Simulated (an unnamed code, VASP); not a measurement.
## Rb: VASP beside the unnamed code

```xyz
1
Lattice="0.0000 3.2185 3.2185 3.2185 0.0000 3.2185 3.2185 3.2185 0.0000" Properties=species:S:1:pos:R:3 pbc="T T T"
Rb    0.0000    0.0000    0.0000
```

Alike in both runs: task single point; functional r2SCAN; k mesh 7 × 7 × 7; occupations gaussian, width 0.0116 eV; no spin polarisation.

|  | VASP | unnamed code |
| --- | --- | --- |
| version | VASP 6.6.1 | unnamed code |
| potentials or method | VASP PAW PBE potentials, release 64 (Rb_sv) | PAW plane waves |
| plane-wave cutoff (eV) | 550 | 500 |
| valence electrons in the cell | 9 | 9 |

```csv
,VASP,unnamed code,unnamed code less VASP
pressure (GPa),1.7,1.7,-0.02
```

VASP's potentials were made for PBE, not for r2SCAN.
